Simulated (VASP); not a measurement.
# Cd in VASP: notebook, part 2 of 2

VASP 6.6.1.

**4. Single point, PBE**

This run uses another cell than the first one, of 22.47 Å³/atom.

The input, INCAR:

```
SYSTEM = Cd
PREC = Accurate
ENCUT = 520
EDIFF = 1E-6
ISMEAR = -1
SIGMA = 0.05
LREAL = .False.
LASPH = .True.
NELM = 60
ALGO = Fast
ISIF = 2
LWAVE = .False.
LCHARG = .False.
GGA = PE
NBANDS = 32
```

The input, KPOINTS:

```
Automatic mesh
0
Gamma
  10 10 3
  0 0 0
```

The input, POSCAR:

```
Cd
1.0
    3.1337705635      0.0000000000      0.0000000000
   -1.5668852817      2.7139249176      0.0000000000
    0.0000000000      0.0000000000     10.5679992398
Cd
4
Direct
    0.6666666667      0.3333333333      0.7500000000
    0.0000000000      0.0000000000      0.5000000000
    0.3333333333      0.6666666667      0.2500000000
    0.0000000000      0.0000000000      0.0000000000
```

Potentials or basis: VASP PAW PBE potentials, release 64 (Cd).

On the command line:

```
$ cat potpaw_PBE.64/Cd/POTCAR > POTCAR
$ mpirun -np 1 vasp_std > vasp.out
```

OUTCAR:

```text
SYSTEM = Cd
   PREC = Accurate
   ENCUT = 520
   EDIFF = 1E-6
   ISMEAR = -1
   LREAL = .False.
   LASPH = .True.
   NELM = 60
   ISIF = 2
   GGA = PE

 ion  position               nearest neighbor table
   1  0.667  0.333  0.750-   2 3.20   4 3.20   2 3.20   4 3.20   2 3.20   4 3.20
   2  0.000  0.000  0.500-   1 3.20   3 3.20   3 3.20   1 3.20   1 3.20   3 3.20
   3  0.333  0.667  0.250-   2 3.20   4 3.20   2 3.20   4 3.20   2 3.20   4 3.20
   4  0.000  0.000  0.000-   1 3.20   3 3.20   3 3.20   1 3.20   1 3.20   3 3.20

  LATTYP: Found a hexagonal cell.
 ALAT       =     3.1337705635
 C/A-ratio  =     3.3722951396

  Lattice vectors:

 A1 = (   3.1337705635,   0.0000000000,   0.0000000000)
 A2 = (  -1.5668852817,   2.7139249176,   0.0000000000)
 A3 = (   0.0000000000,   0.0000000000,  10.5679992398)

Analysis of symmetry for initial positions (statically):
=====================================================================
 Subroutine PRICEL returns:
 Original cell was already a primitive cell.

 Routine SETGRP: Setting up the symmetry group for a
 hexagonal supercell.

 Subroutine GETGRP returns: Found 24 space group operations
 (whereof 12 operations were pure point group operations)
 out of a pool of 24 trial point group operations.

The static configuration has the point symmetry D_3d.
 The point group associated with its full space group is D_6h.

Analysis of symmetry for dynamics (positions and initial velocities):
=====================================================================
 Subroutine PRICEL returns:
 Original cell was already a primitive cell.

 Routine SETGRP: Setting up the symmetry group for a
 hexagonal supercell.

 Subroutine GETGRP returns: Found 24 space group operations
 (whereof 12 operations were pure point group operations)
 out of a pool of 24 trial point group operations.

The dynamic configuration has the point symmetry D_3d.
 The point group associated with its full space group is D_6h.

 Subroutine INISYM returns: Found 24 space group operations
 (whereof 12 operations are pure point group operations),
 and found     1 'primitive' translations

----------------------------------------------------------------------------------------

                                     Primitive cell

  volume of cell :      89.8789

  direct lattice vectors                    reciprocal lattice vectors
     3.133770564  0.000000000  0.000000000     0.319104408  0.184235016  0.000000000
    -1.566885282  2.713924918  0.000000000     0.000000000  0.368470032  0.000000000
     0.000000000  0.000000000 10.567999240     0.000000000  0.000000000  0.094625291

  length of vectors
     3.133770564  3.133770563 10.567999240     0.368470032  0.368470032  0.094625291

  position of ions in fractional coordinates (direct lattice)
     0.666666667  0.333333333  0.750000000
     0.000000000  0.000000000  0.500000000
     0.333333333  0.666666667  0.250000000
     0.000000000  0.000000000  0.000000000

  ion indices of the primitive-cell ions
   primitive index   ion index
                 1           1
                 2           2
                 3           3
                 4           4

----------------------------------------------------------------------------------------

 KPOINTS: Automatic mesh

Automatic generation of k-mesh.
[... 24 lines left out ...]
  0.100000 -0.000000  0.000000      6.000000
  0.200000 -0.000000  0.000000      6.000000
  0.300000  0.000000  0.000000      6.000000
  0.400000  0.000000  0.000000      6.000000
  0.500000 -0.000000  0.000000      3.000000
[... 16 lines left out ...]
  0.300000  0.100000  0.333333     24.000000
  0.400000  0.100000  0.333333     24.000000
 [... further k-points ...]
   k-points           NKPTS =     28   k-points in BZ     NKDIM =     28   number of bands    NBANDS=     32
   number of dos      NEDOS =    301   number of ions     NIONS =      4
   total plane-waves  NPLWV =  46080
   dimension x,y,z NGX =    24 NGY =   24 NGZ =   80
   dimension x,y,z NGXF=    48 NGYF=   48 NGZF=  160
   ions per type =               4
   NGX,Y,Z   is equivalent  to a cutoff of  12.73, 12.73, 12.58 a.u.
   NGXF,Y,Z  is equivalent  to a cutoff of  25.46, 25.46, 25.17 a.u.
 SYSTEM =  Cd
   PREC   = accura    normal or accurate (medium, high low for compatibility)
   ISTART =      0    job   : 0-new  1-cont  2-samecut
   ICHARG =      2    charge: 1-file 2-atom 10-const
   ISPIN  =      1    spin polarized calculation?
   LNONCOLLINEAR =      F non collinear calculations
   LSORBIT =      F    spin-orbit coupling
   LASPH  =      T    aspherical Exc in radial PAW
   ENCUT  =  520.0 eV  38.22 Ry    6.18 a.u.   5.83  5.83 19.65*2*pi/ulx,y,z
   NELM   =     60;   NELMIN=  2; NELMDL= -5     # of ELM steps
   EDIFF  = 0.1E-05   stopping-criterion for ELM
   LREAL  =      F    real-space projection
   EDIFFG = 0.1E-04   stopping-criterion for IOM
   NSW    =      0    number of steps for IOM
   IBRION =     -1    ionic relax: 0-MD 1-quasi-New 2-CG
   NFREE  =      0    steps in history (QN), initial steepest desc. (CG)
   ISIF   =      2    stress and relaxation
   ISYM   =      2    0-nonsym 1-usesym 2-fastsym
   POTIM  = 0.5000    time-step for ionic-motion
   TEBEG  =    0.0;   TEEND  =   0.0 temperature during run
   PSTRESS=    0.0 pullay stress
   NELECT =      48.0000    total number of electrons
   NUPDOWN=      -1.0000    fix difference up-down
   EMIN   =  10.00;   EMAX   =-10.00  energy-range for DOS
   EFERMI =   0.00;   METHOD = LEGACY
   ISMEAR =    -1;   SIGMA  =   0.05  broadening in eV -4-tet -1-fermi 0-gaus
   EFERMI_NEDOS =   21; number of points for ismear=-14 and -15
   IALGO  =     68    algorithm
   IMIX   =      4    mixing-type and parameters
     AMIX     =   0.40;   BMIX     =  1.00
     AMIX_MAG =   1.60;   BMIX_MAG =  1.00
  volume/ion in A,a.u.               =      22.47       151.63
  Fermi-wavevector in a.u.,A,eV,Ry     =   1.328218  2.509968 24.002890  1.764163
  Thomas-Fermi vector in A             =   2.457472
   LORBIT       =      0    0 simple, 1 ext, 2 COOP (PROOUT), +10 PAW based schemes
   GGA     = PE    functional components
   LHFCALC =     F    Hartree Fock is set to
   AEXX    =    0.0000 exact exchange contribution
   IVDW    =     0    specifies the selected vdW correction
   LEPSILON=     F    determine dielectric tensor
   LRPA    =     F    only Hartree local field effects (RPA)
 non-spin polarized calculation
 RMM-DIIS sequential band-by-band and
  energy-cutoff  :      520.00
  volume of cell :       89.88
 maximum number of plane-waves:      2438
 NGX is ok and might be reduce to    24

 number of electron      47.9999998 magnetization

 Free energy of the ion-electron system (eV)
  ---------------------------------------------------
  ext. energy  EPLUGINS =         0.00000000
  ---------------------------------------------------
  free energy    TOTEN  =        -2.96319760 eV

  energy without entropy =       -2.94933144  energy(sigma->0) =       -2.95626452

 E-fermi :   2.8666     XC(G=0): -10.8344

 val. band max:        2.8639524917   @ k =   0.4000   0.2000   0.0000
 cond. band min:       2.9062462222   @ k =   0.3000   0.0000   0.0000
 fundamental gap:      0.0422937305
 Fermi energy:         2.8665601742

 k-point     1 :       0.0000    0.0000    0.0000
  band No.  band energies     occupation
      1      -6.9012      2.00000
      2      -6.7082      2.00000
      3      -6.6768      2.00000
      4      -6.4978      2.00000
      5      -6.4337      2.00000
      6      -6.4337      2.00000
[... 829 lines left out ...]
     31       8.7853      0.00000
     32       9.2146      0.00000

 [... further k-points ...]

------------------------ aborting loop because EDIFF is reached ----------------------------------------

  FORCE on cell =-STRESS in cart. coord.  units (eV):
  Direction    XX          YY          ZZ          XY          YZ          ZX
  --------------------------------------------------------------------------------------
  -------------------------------------------------------------------------------------
  Total        0.5626435      0.5626435      0.4487789      0.0000000      0.0000000      0.0000000
  in kB       10.0296570     10.0296570      7.9999122      0.0000000      0.0000000      0.0000000
  external PRESSURE =       9.3530754 kB  Pullay stress =       0.0000000 kB

 VOLUME and BASIS-vectors are now :
 -----------------------------------------------------------------------------
  energy-cutoff  :      520.00
  volume of cell :       89.88
      direct lattice vectors                 reciprocal lattice vectors
     3.133770564  0.000000000  0.000000000     0.319104408  0.184235016  0.000000000
    -1.566885282  2.713924918  0.000000000     0.000000000  0.368470032  0.000000000
     0.000000000  0.000000000 10.567999240     0.000000000  0.000000000  0.094625291

 POSITION                                       TOTAL-FORCE (eV/Angst)
 -----------------------------------------------------------------------------------
      1.56689      0.90464      7.92600        -0.000000     -0.000000     -0.000000
      0.00000      0.00000      5.28400        -0.000000      0.000000      0.000000
     -0.00000      1.80928      2.64200         0.000000      0.000000      0.000000
      0.00000      0.00000      0.00000         0.000000      0.000000      0.000000
 -----------------------------------------------------------------------------------
    total drift:                               -0.000000      0.000000     -0.000000

  FREE ENERGIE OF THE ION-ELECTRON SYSTEM (eV)
  ---------------------------------------------------
  free  energy   TOTEN  =        -2.9631976013 eV

  energy  without entropy=       -2.9493314399  energy(sigma->0) =       -2.95626452
```

It took 88 s on 1 thread of Intel Xeon 8259CL, shared host; peak memory 0.23 GiB.

Results:

| Item | Value |
| --- | --- |
| Free energy | -2.9632 eV |
| Pressure | 0.9 GPa |
| Band gap on the k mesh | zero (bands 24 and 25 overlap by 2.59 eV) |

**5. Single point, PBE**

This run uses another cell than the first one, of 22.90 Å³/atom.

The input, INCAR:

```
  PREC = Accurate
  ENCUT = 520
  EDIFF = 1E-7
  ISMEAR = -1
  SIGMA = 0.05
  LREAL = F
  LASPH = T
  NELM = 80
  ALGO = Normal
  ISIF = 2
  LWAVE = F
  LCHARG = T
  GGA = PE
  LELF = T
  LVHAR = T
  NBANDS = 32
```

The input, KPOINTS:

```
Automatic mesh
0
Gamma
  10 10 3
```

The input, POSCAR:

```
Cd
1.0
    3.1537314237      0.0000000000      0.0000000000
   -1.5768657119      2.7312115296      0.0000000000
    0.0000000000      0.0000000000     10.6353131517
Cd
4
Direct
    0.6666666667      0.3333333333      0.7500000000
    0.0000000000      0.0000000000      0.5000000000
    0.3333333333      0.6666666667      0.2500000000
    0.0000000000      0.0000000000      0.0000000000
```

On the command line:

```
$ cat potpaw_PBE.64/Cd/POTCAR > POTCAR
$ mpirun -np 1 vasp_std > vasp.out
```

Wall time 1.7 min (1 thread of Intel Xeon 8259CL, shared host); peak memory 0.22 GiB.

It converged, with:

| Property | Result |
| --- | --- |
| Free energy | -2.9685 eV |
| Pressure | 0.1 GPa |
| Band gap on the k mesh | zero (bands 24 and 25 overlap by 2.60 eV) |

Stress tensor (GPa, compression positive):
```
 0.13  0.00  0.00
 0.00  0.13  0.00
 0.00  0.00 -0.05
```

Levels at points of the mesh, in eV from the Fermi level:
| k point | band 21 | band 22 | band 23 | band 24 | band 25 | band 26 | band 27 | band 28 |
| --- | --- | --- | --- | --- | --- | --- | --- | --- |
| (0.00, 0.00, 0.00) | -8.53 | -7.05 | -7.03 | -2.51 | -1.99 | 5.24 | 5.24 | 12.34 |
| (0.50, 0.00, 0.00) | -2.64 | -2.56 | -1.67 | -1.58 | -0.69 | -0.54 | 2.58 | 3.02 |

**6. Single point, PBE (atoms moved at random)**

The input, INCAR:

```
  ALGO = Fast
  EDIFF = 1E-7
  ENCUT = 520
  GGA = PE
  ISIF = 2
  ISMEAR = -1
  LASPH = True
  LCHARG = False
  LREAL = False
  LWAVE = False
  NBANDS = 32
  NELM = 80
  PREC = Accurate
  SIGMA = 0.05
```

The input, KPOINTS:

```
k-points
0
Gamma
  10 10 3
```

The input, POSCAR:

```
Cd
1.0
    3.0930676374      0.0000000000      0.0000000000
   -1.5465338187      2.6786751496      0.0000000000
    0.0000000000      0.0000000000     10.4307369600
Cd
4
Direct
    0.6827360000      0.3325720000      0.7488270000
    0.0151740000      0.0145290000      0.4976150000
    0.3172770000      0.6669220000      0.2482150000
   -0.0143810000     -0.0225400000     -0.0024700000
```

Potentials or basis: VASP PAW PBE potentials, release 64 (Cd).

On the command line:

```
$ cat potpaw_PBE.64/Cd/POTCAR > POTCAR
$ mpirun -np 1 vasp_std > vasp.out
```

It took 9.4 min on 1 thread of Intel Xeon 8259CL, shared host; peak memory 0.42 GiB.

Results (log left out):

| Quantity | Value |
| --- | --- |
| Free energy | -2.9196 eV |
| Pressure | 3.0 GPa |
| Largest force | 0.048 eV/Å |
| Band gap on the k mesh | zero (bands 24 and 25 overlap by 2.58 eV) |

Forces on the atoms (eV/Å):
```
Cd  -0.010 -0.005 -0.047
Cd  -0.008 -0.015  0.033
Cd   0.016 -0.004 -0.022
Cd   0.002  0.024  0.036
```

Stress tensor (GPa, compression positive):
```
3.04 0.21 0.00
0.21 3.08 0.01
0.00 0.01 2.92
```

Levels at points of the mesh, in eV from the Fermi level:
```
           k point  band 21  band 22  band 23  band 24  band 25  band 26  band 27  band 28
(0.00, 0.00, 0.00)    -8.60    -7.43    -7.38    -2.78    -1.95     5.41     5.47    12.76
(0.50, 0.00, 0.00)    -2.84    -2.66    -1.80    -1.76    -0.67    -0.53     2.65     3.31
(0.00, 0.50, 0.00)    -2.82    -2.67    -1.83    -1.79    -0.62    -0.50     2.71     3.26
(0.50, 0.50, 0.00)    -2.81    -2.68    -1.86    -1.83    -0.56    -0.46     2.75     3.21
```

Caveat: the cell differs from its parent crystal (atoms moved at random); the cell stands under pressure.

**7. Summary**

```tsv
cell	gap on the mesh (eV)	pressure (GPa)
a = 3.093, b = 3.093, c = 10.431 Å, angles 90.0, 90.0, 120.0°, 4 atoms, atomic positions A	none	3.0
a = 3.114, b = 3.114, c = 10.500 Å, angles 90.0, 90.0, 120.0°, 4 atoms, atomic positions A	none	1.9
a = 3.134, b = 3.134, c = 10.568 Å, angles 90.0, 90.0, 120.0°, 4 atoms, atomic positions A	none	0.9
a = 3.154, b = 3.154, c = 10.635 Å, angles 90.0, 90.0, 120.0°, 4 atoms, atomic positions A	none	0.1
a = 3.093, b = 3.093, c = 10.431 Å, angles 90.0, 90.0, 120.0°, 4 atoms, atomic positions B	none	3.0
```

Alike in all rows: task single point; level PBE; potentials or basis VASP PAW PBE potentials, release 64 (Cd); no spin polarisation; k mesh 10 × 10 × 3; cutoff (eV) 520; smearing fermi-dirac 0.05 eV.

Caveats: the cell stands under pressure (at least some runs).

Total energies depend on the potentials used, so only differences within one code and one set of settings carry meaning.

The gap in the log of VASP goes by the Fermi energy; the results here count the filled bands.